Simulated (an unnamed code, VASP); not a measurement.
## One calculation of Ti, two programs

The input INCAR:

```
SYSTEM = Ti
PREC = Accurate
ENCUT = 520
EDIFF = 1E-6
ISMEAR = 0
SIGMA = 0.15
LREAL = .FALSE.
LASPH = .TRUE.
NELM = 100
ALGO = Fast
ISIF = 2
LWAVE = .FALSE.
LCHARG = .FALSE.
GGA = CA
NBANDS = 12
```

The input KPOINTS:

```
Automatic mesh
0
G
  22 22 22
  0 0 0
```

File POSCAR:

```
Ti
1.0
    0.0000000000      2.1019207442      1.6672435343
    2.1019207442      0.0000000000      1.6672435343
    2.1019207442      2.1019207442      0.0000000000
Ti
1
Direct
    0.0000000000      0.0000000000      0.0000000000
```

Input for the unnamed code:

```yaml
crystal:
  lattice:
    - [0.0, 2.1019207442, 1.6672435343]
    - [2.1019207442, 0.0, 1.6672435343]
    - [2.1019207442, 2.1019207442, 0.0]
  atoms:
    - { symbol: Ti, position: [0.0, 0.0, 0.0] }
basis:
  ecutwfc: 520.0
kpoints:
  mp_grid: { grid: [22, 22, 22] }
hamiltonian:
  xc: lda
  pseudopotentials: { kind: paw, paw: { folder: soft_1 } }
scf:
  occupations: { method: gaussian, width: 0.15 }
output:
  forces: true
  stress: true
  eigenvalues: true
```

Alike in both runs: task single point; functional LDA; k mesh 22 × 22 × 22; occupations gaussian, width 0.15 eV; no spin polarisation.

```csv
,VASP,unnamed code
version,VASP 6.6.1,unnamed code
potentials or method,"VASP PAW LDA potentials, release 64 (Ti_sv), cutoff 520 eV","scalar-relativistic, plane waves, PAW"
valence electrons in the cell,12,12
```

The unnamed code gave:

| Item | Value |
| --- | --- |
| gap on the k mesh at the Fermi level (eV) | none |
| pressure (GPa) | 10.4 |
| traceless stress, the component that is largest in VASP (GPa) | 0.30 |

**Question.** Estimate VASP's values.

**Answer.** gap on the k mesh at the Fermi level (eV): none; pressure (GPa): 10.4; traceless stress, the component that is largest in VASP (GPa): 0.32.

LDA's correlation is that of Perdew and Zunger in VASP and of Perdew and Wang (1992) in the unnamed code. A gap of «none» marks a metal or a gap that the smearing closes.

Run times:

|  | unnamed code | VASP |
| --- | --- | --- |
| wall time | 3.2 s | not given |
| run on | 1 thread | 1 core |
| processor | AMD EPYC 9R45 (Zen 5) | Intel Xeon Platinum 8488C (Sapphire Rapids) |
| launch command | `dft run input.yaml --threads 1 --pin off --max-ram 2048MiB --backend cpu --events-out ev --progress --plain --runs-dir out` | `mpirun -np 1 vasp_std > vasp.out` |

Each time is that of a single run on a host shared with other jobs, which can slow it. A time includes anything else that the run computed. The unnamed code was a development build. These times show the scale of the cost.
